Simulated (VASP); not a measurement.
**MoS: single point with PBEsol**

MoS:

```
CELL_PARAMETERS angstrom
0.00000 2.66296 2.66296
2.66296 0.00000 2.66296
2.66296 2.66296 0.00000
ATOMIC_POSITIONS crystal
S 0.50000 0.50000 0.50000
Mo 0.00000 0.00000 0.00000
```

```json
{
 "Program": "VASP 6.6.1",
 "Task": "single point",
 "Functional": "PBEsol",
 "Potentials or basis": "VASP PAW PBE potentials, release 64 (S, Mo_sv)",
 "Cutoff": "500 eV",
 "k mesh": "9 × 9 × 9",
 "Occupations": "fermi-dirac, width 0.0783 eV",
 "Spin": "collinear spin",
 "Starting moments": "[0.2, 0.2] μB"
}
```

```yaml
Pressure: -26.7 GPa
Band_gap_on_the_k_mesh: zero (filled and empty bands overlap)
Net_moment: 0.00 μB per cell
Valence_electrons_inside_the_program's_atomic_spheres: S 3.59; Mo 12.09
```

Levels at points of the mesh, in eV from the Fermi level:
Spin up:
| k point | band 6 | band 7 | band 8 | band 9 | band 10 | band 11 | band 12 | band 13 | band 14 | band 15 |
| --- | --- | --- | --- | --- | --- | --- | --- | --- | --- | --- |
| (0.00, 0.00, 0.00) | -2.67 | -2.67 | -2.67 | -1.63 | -1.63 | -1.63 | -1.36 | -1.36 | 1.74 | 8.76 |
Spin down:
| k point | band 8 | band 9 | band 10 | band 11 | band 12 | band 13 |
| --- | --- | --- | --- | --- | --- | --- |
| (0.00, 0.00, 0.00) | -2.67 | -1.63 | -1.63 | -1.63 | -1.36 | -1.36 |

It took 92 s on 1 thread of Intel Xeon 8481C (shared host), peak memory 0.19 GiB.

Caveat: the cell stands under tension; the PAW data sets were made with another functional, which shifts forces and pressure a little.
